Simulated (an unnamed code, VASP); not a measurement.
# Two plane-wave programs on P

```
CELL_PARAMETERS angstrom
3.31043 0.00000 0.00000
0.00000 4.55777 0.00000
0.00000 0.00000 28.40870
ATOMIC_POSITIONS crystal
P 0.50000 0.91345 0.26425
P 0.00000 0.58655 0.26425
P 0.50000 0.08633 0.33891
P 0.00000 0.41367 0.33891
P 0.00000 0.91369 0.46263
P 0.50000 0.58631 0.46263
P 0.00000 0.08631 0.53737
P 0.50000 0.41369 0.53737
P 0.50000 0.91367 0.66109
P 0.00000 0.58633 0.66109
P 0.50000 0.08655 0.73575
P 0.00000 0.41345 0.73575
```

Alike in both runs: functional PBE; k mesh 10 × 8 × 1; occupations gaussian, width 0.05 eV; no spin polarisation.

The unnamed code relaxed the structure, and its values are those at the end. VASP's run is a single point on that final structure, the one shown.

```csv
,VASP,unnamed code
version,VASP 6.6.1,unnamed code
potentials or method,"VASP PAW PBE potentials, release 64 (P)","scalar-relativistic, plane waves, PAW"
plane-wave cutoff (eV),520,420
valence electrons in the cell,60,60
```

```csv
,VASP,unnamed code,unnamed code less VASP
gap on the k mesh at the Fermi level (eV),0.40,0.38,-0.017
least direct gap on the mesh (eV),0.40,0.38,-0.017
rms of the force components (eV/Å),0.034,0.005,-0.0283
```

Time and hardware:

|  | unnamed code | VASP |
| --- | --- | --- |
| wall time | 215 s | not given |
| run on | 1 thread | 2 cores (one MPI rank each) |
| processor | Intel Xeon at 2.5 GHz (Skylake/Cascade Lake) | Intel Xeon 6975P-C (Granite Rapids) |
| launch command | `dft run input.yaml --threads 1 --pin off --max-ram 2560MiB --backend cpu --events-out ev --progress --plain --runs-dir out` | `mpirun -np 2 vasp_std > vasp.out` |

Each run was timed once on a shared host, so it is rough. The unnamed code's time covers its whole relaxation, of 2 steps. The unnamed code was a development build.
